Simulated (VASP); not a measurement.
# Te2Mo in VASP: single point with PBEsol+D3(BJ)

Aim: the single point of Te2Mo with PBEsol+D3(BJ).

Everything below comes from runs of VASP 6.6.1. Logs are shortened: lines on timing, memory, paths and dates and some standing lists are left out, and cuts for length are marked.

## 1. The cell of the first run

The cell holds a sheet with vacuum, 3 atoms: a = 3.444 Å, b = 3.444 Å, c = 31.040 Å, α = 90.00°, β = 90.00°, γ = 120.00°.

## 2. Single point, PBEsol+D3(BJ)

INCAR reads:

```
SYSTEM = Te2Mo
ALGO = Normal
DIPOL = 0.5 0.5 0.284
EDIFF = 1E-6
ENCUT = 400
GGA = PS
GGA_COMPAT = .FALSE.
IDIPOL = 3
ISIF = 2
ISMEAR = 0
IVDW = 12
LASPH = .TRUE.
LCHARG = .FALSE.
LDIPOL = .TRUE.
LREAL = .FALSE.
LWAVE = .FALSE.
NBANDS = 20
NELM = 120
NELMDL = -8
PREC = Accurate
SIGMA = 0.03
```

KPOINTS reads:

```
k-points
0
G
  12 12 1
  0 0 0
```

POSCAR reads:

```
Te2Mo
1.0
    3.4439765353      0.0000000000      0.0000000000
   -1.7219882677      2.9825711696      0.0000000000
    0.0000000000      0.0000000000     31.0400000020
Te Mo
2 1
Direct
    0.6666666667      0.3333333333      0.2253270923
    0.6666666667      0.3333333333      0.3423275468
    0.3333333333      0.6666666667      0.2838273196
```

Potentials or basis: VASP PAW PBE potentials, release 64 (Te, Mo_sv).

On the command line:

```bash
$ cat potpaw_PBE.64/Te/POTCAR potpaw_PBE.64/Mo_sv/POTCAR > POTCAR
$ mpirun -np 1 vasp_std > vasp.out
```

OUTCAR:

```text
SYSTEM = Te2Mo
   EDIFF = 1E-6
   ENCUT = 400
   GGA = PS
   ISIF = 2
   ISMEAR = 0
   IVDW = 12
   LASPH = .TRUE.
   LREAL = .FALSE.
   NELM = 120
   NELMDL = -8
   PREC = Accurate
 IVDW          = 12

 ion  position               nearest neighbor table
   1  0.667  0.333  0.225-   3 2.69   3 2.69   3 2.69   2 3.63
   2  0.667  0.333  0.342-   3 2.69   3 2.69   3 2.69   1 3.63
   3  0.333  0.667  0.284-   2 2.69   2 2.69   2 2.69   1 2.69   1 2.69   1 2.69

  LATTYP: Found a hexagonal cell.
 ALAT       =     3.4439765353
 C/A-ratio  =     9.0128372490

  Lattice vectors:

 A1 = (   3.4439765353,   0.0000000000,   0.0000000000)
 A2 = (  -1.7219882677,   2.9825711696,   0.0000000000)
 A3 = (   0.0000000000,   0.0000000000,  31.0400000020)

Analysis of symmetry for initial positions (statically):
=====================================================================
 Subroutine PRICEL returns:
 Original cell was already a primitive cell.

 Routine SETGRP: Setting up the symmetry group for a
 hexagonal supercell.

 Subroutine GETGRP returns: Found 12 space group operations
 (whereof  6 operations were pure point group operations)
 out of a pool of 24 trial point group operations.

The static configuration has the point symmetry C_3v.
 The point group associated with its full space group is D_3h.

Analysis of symmetry for dynamics (positions and initial velocities):
=====================================================================
 Subroutine PRICEL returns:
 Original cell was already a primitive cell.

 Routine SETGRP: Setting up the symmetry group for a
 hexagonal supercell.

 Subroutine GETGRP returns: Found 12 space group operations
 (whereof  6 operations were pure point group operations)
 out of a pool of 24 trial point group operations.

The dynamic configuration has the point symmetry C_3v.
 The point group associated with its full space group is D_3h.

 Subroutine INISYM returns: Found 12 space group operations
 (whereof  6 operations are pure point group operations),
 and found     1 'primitive' translations

----------------------------------------------------------------------------------------

                                     Primitive cell

  volume of cell :     318.8399

  direct lattice vectors                    reciprocal lattice vectors
     3.443976535  0.000000000  0.000000000     0.290362025  0.167640593  0.000000000
    -1.721988268  2.982571170  0.000000000     0.000000000  0.335281186  0.000000000
     0.000000000  0.000000000 31.040000002     0.000000000  0.000000000  0.032216495

  length of vectors
     3.443976535  3.443976535 31.040000002     0.335281186  0.335281186  0.032216495

  position of ions in fractional coordinates (direct lattice)
     0.666666667  0.333333333  0.225327092
     0.666666667  0.333333333  0.342327547
     0.333333333  0.666666667  0.283827320

  ion indices of the primitive-cell ions
   primitive index   ion index
                 1           1
                 2           2
                 3           3

----------------------------------------------------------------------------------------

 KPOINTS: k-points

Automatic generation of k-mesh.
 Grid dimensions read from file:
 generate k-points for:   12   12    1

 Generating k-lattice:

  Cartesian coordinates                     Fractional coordinates (reciprocal lattice)
     0.024196835  0.013970049  0.000000000     0.083333333  0.000000000  0.000000000
     0.000000000  0.027940099  0.000000000     0.000000000  0.083333333  0.000000000
     0.000000000  0.000000000  0.032216495     0.000000000  0.000000000  1.000000000

  Length of vectors
     0.027940099  0.027940099  0.032216495

  Shift w.r.t. Gamma in fractional coordinates (k-lattice)
     0.000000000  0.000000000  0.000000000

 Subroutine IBZKPT returns following result:
 ===========================================

 Found     19 irreducible k-points:

 Following reciprocal coordinates:
            Coordinates               Weight
  0.000000  0.000000  0.000000      1.000000
  0.083333 -0.000000  0.000000      6.000000
  0.166667  0.000000  0.000000      6.000000
  0.250000  0.000000  0.000000      6.000000
  0.333333 -0.000000  0.000000      6.000000
  0.416667  0.000000  0.000000      6.000000
[... 11 lines left out ...]
  0.333333  0.250000  0.000000     12.000000
  0.333333  0.333333  0.000000      2.000000
   k-points           NKPTS =     19   k-points in BZ     NKDIM =     19   number of bands    NBANDS=     20
   number of dos      NEDOS =    301   number of ions     NIONS =      3
   total plane-waves  NPLWV = 120960
   dimension x,y,z NGX =    24 NGY =   24 NGZ =  210
   dimension x,y,z NGXF=    48 NGYF=   48 NGZF=  420
   ions per type =               2   1
   NGX,Y,Z   is equivalent  to a cutoff of  11.59, 11.59, 11.25 a.u.
   NGXF,Y,Z  is equivalent  to a cutoff of  23.17, 23.17, 22.49 a.u.
 SYSTEM =  Te2Mo
   PREC   = accura    normal or accurate (medium, high low for compatibility)
   ISTART =      0    job   : 0-new  1-cont  2-samecut
   ICHARG =      2    charge: 1-file 2-atom 10-const
   ISPIN  =      1    spin polarized calculation?
   LNONCOLLINEAR =      F non collinear calculations
   LSORBIT =      F    spin-orbit coupling
   LASPH  =      T    aspherical Exc in radial PAW
   ENCUT  =  400.0 eV  29.40 Ry    5.42 a.u.   5.62  5.62 50.62*2*pi/ulx,y,z
   NELM   =    120;   NELMIN=  2; NELMDL= -8     # of ELM steps
   EDIFF  = 0.1E-05   stopping-criterion for ELM
   LREAL  =      F    real-space projection
[... 7 lines left out ...]
   TEBEG  =    0.0;   TEEND  =   0.0 temperature during run
   PSTRESS=    0.0 pullay stress
   NELECT =      26.0000    total number of electrons
   NUPDOWN=      -1.0000    fix difference up-down
   EMIN   =  10.00;   EMAX   =-10.00  energy-range for DOS
   EFERMI =   0.00;   METHOD = LEGACY
   ISMEAR =     0;   SIGMA  =   0.03  broadening in eV -4-tet -1-fermi 0-gaus
   EFERMI_NEDOS =   21; number of points for ismear=-14 and -15
   IALGO  =     38    algorithm
   IMIX   =      4    mixing-type and parameters
     AMIX     =   0.40;   BMIX     =  1.00
     AMIX_MAG =   1.60;   BMIX_MAG =  1.00
  volume/ion in A,a.u.               =     106.28       717.21
  Fermi-wavevector in a.u.,A,eV,Ry     =   0.709918  1.341551  6.857119  0.503984
  Thomas-Fermi vector in A             =   1.796628
   LORBIT       =      0    0 simple, 1 ext, 2 COOP (PROOUT), +10 PAW based schemes
   GGA     = PS    functional components
   LHFCALC =     F    Hartree Fock is set to
   AEXX    =    0.0000 exact exchange contribution
   IVDW    =    12    specifies the selected vdW correction
   LEPSILON=     F    determine dielectric tensor
   LRPA    =     F    only Hartree local field effects (RPA)
 non-spin polarized calculation
 Gauss-broadening in eV      SIGMA  =   0.03
  energy-cutoff  :      400.00
  volume of cell :      318.84
 maximum number of plane-waves:      5843
 NGX is ok and might be reduce to    24

 dipolmoment           0.000000      0.000000     -0.000005 electrons x Angstroem

 number of electron      25.9999999 magnetization

 dipolmoment           0.000000      0.000000      0.000001 electrons x Angstroem

 Free energy of the ion-electron system (eV)
  ---------------------------------------------------
  ext. energy  EPLUGINS =         0.00000000
  ---------------------------------------------------
  free energy    TOTEN  =       -19.59830703 eV

  energy without entropy =      -19.59830703  energy(sigma->0) =      -19.59830703

 E-fermi :  -1.5838     XC(G=0):  -2.7923

 val. band max:       -1.8983809933   @ k =   0.3333   0.3333   0.0000
 cond. band min:      -0.6267296548   @ k =   0.2500   0.1667   0.0000
 fundamental gap:      1.2716513385
 Fermi energy:        -1.5838429856

 k-point     1 :       0.0000    0.0000    0.0000
  band No.  band energies     occupation
      1     -62.3864      2.00000
      2     -36.6356      2.00000
      3     -36.4373      2.00000
      4     -36.4373      2.00000
      5     -14.8418      2.00000
      6     -13.8852      2.00000
[... 12 lines left out ...]
     19       2.6224      0.00000
     20       3.0493      0.00000

 k-point     2 :       0.0833   -0.0000    0.0000
  band No.  band energies     occupation
      1     -62.3855      2.00000
      2     -36.6331      2.00000
      3     -36.4486      2.00000
      4     -36.4400      2.00000
      5     -14.7352      2.00000
      6     -13.8101      2.00000
[... 12 lines left out ...]
     19       2.7465      0.00000
     20       3.1700      0.00000

 k-point     3 :       0.1667    0.0000    0.0000
  band No.  band energies     occupation
      1     -62.3831      2.00000
      2     -36.6263      2.00000
      3     -36.4793      2.00000
      4     -36.4470      2.00000
      5     -14.4243      2.00000
      6     -13.5910      2.00000
[... 12 lines left out ...]
     19       3.1065      0.00000
     20       3.5189      0.00000

 k-point     4 :       0.2500    0.0000    0.0000
  band No.  band energies     occupation
      1     -62.3797      2.00000
      2     -36.6169      2.00000
      3     -36.5207      2.00000
      4     -36.4567      2.00000
      5     -13.9392      2.00000
      6     -13.2513      2.00000
[... 314 lines left out ...]
 k-point    18 :       0.3333    0.2500    0.0000
  band No.  band energies     occupation
      1     -62.3718      2.00000
      2     -36.5948      2.00000
      3     -36.5744      2.00000
      4     -36.5233      2.00000
      5     -12.2982      2.00000
      6     -12.1294      2.00000
[... 12 lines left out ...]
     19       4.1709      0.00000
     20       5.2534      0.00000

 k-point    19 :       0.3333    0.3333    0.0000
  band No.  band energies     occupation
      1     -62.3713      2.00000
      2     -36.5936      2.00000
      3     -36.5624      2.00000
      4     -36.5422      2.00000
      5     -12.1794      2.00000
      6     -12.0454      2.00000
[... 12 lines left out ...]
     19       3.3580      0.00000
     20       5.4389      0.00000

------------------------ aborting loop because EDIFF is reached ----------------------------------------

 vacuum level on the upper side and lower side of the slab       (xc-potential included)        -0.008        -0.008

 Edisp (eV)   -1.07952

 E8    (eV) :    -0.7642

  FORCE on cell =-STRESS in cart. coord.  units (eV):
  Direction    XX          YY          ZZ          XY          YZ          ZX
  --------------------------------------------------------------------------------------
  -------------------------------------------------------------------------------------
  Total      -0.02699    -0.02699     0.01163     0.00000    -0.00000     0.00000
  in kB      -0.13564    -0.13564     0.05842     0.00000    -0.00000     0.00000
  external pressure =       -0.07 kB  Pullay stress =        0.00 kB

 VOLUME and BASIS-vectors are now :
 -----------------------------------------------------------------------------
  energy-cutoff  :      400.00
  volume of cell :      318.84
      direct lattice vectors                 reciprocal lattice vectors
     3.443976535  0.000000000  0.000000000     0.290362025  0.167640593  0.000000000
    -1.721988268  2.982571170  0.000000000     0.000000000  0.335281186  0.000000000
     0.000000000  0.000000000 31.040000002     0.000000000  0.000000000  0.032216495

 POSITION                                       TOTAL-FORCE (eV/Angst)
 -----------------------------------------------------------------------------------
      1.72199      0.99419      6.99415         0.000000      0.000000     -0.032248
      1.72199      0.99419     10.62585         0.000000      0.000000      0.032248
     -0.00000      1.98838      8.81000        -0.000000      0.000000     -0.000000
 -----------------------------------------------------------------------------------
    total drift:                                0.000000     -0.000000     -0.000035

  FREE ENERGIE OF THE ION-ELECTRON SYSTEM (eV)
  ---------------------------------------------------
  free  energy   TOTEN  =       -20.6778276433 eV

  energy  without entropy=      -20.6778276433  energy(sigma->0) =      -20.67782764

 vacuum level on the upper side and lower side of the slab         2.991         2.991
```

It took 3.6 min on 1 thread of Intel Xeon 8481C, shared host; peak memory 0.38 GiB.

What came out:

| Quantity | Value |
| --- | --- |
| Free energy | -20.6778 eV |
| Largest force | 0.032 eV/Å |
| Band gap on the k mesh | 1.27 eV (least direct gap 1.32 eV) |
| Dispersion energy per atom | -0.360 eV |

Forces in eV/Å, atoms in the order of the input:
```
Te   0.000  0.000 -0.032
Te   0.000  0.000  0.032
Mo   0.000  0.000  0.000
```

Levels at points of the mesh, in eV from the valence-band top:
| k point | band 9 | band 10 | band 11 | band 12 | band 13 | band 14 | band 15 | band 16 | band 17 | band 18 |
| --- | --- | --- | --- | --- | --- | --- | --- | --- | --- | --- |
| (0.00, 0.00, 0.00) | -1.58 | -1.58 | -0.76 | -0.76 | -0.70 | 3.45 | 3.45 | 3.75 | 3.75 | 4.28 |
| (0.50, 0.00, 0.00) | -3.43 | -2.29 | -1.79 | -0.82 | -0.08 | 1.65 | 1.89 | 3.41 | 3.91 | 4.09 |

Caveat: the PAW data sets were made with another functional, which shifts forces and pressure a little; spin-orbit coupling is left out, which moves the levels of the heavy elements.
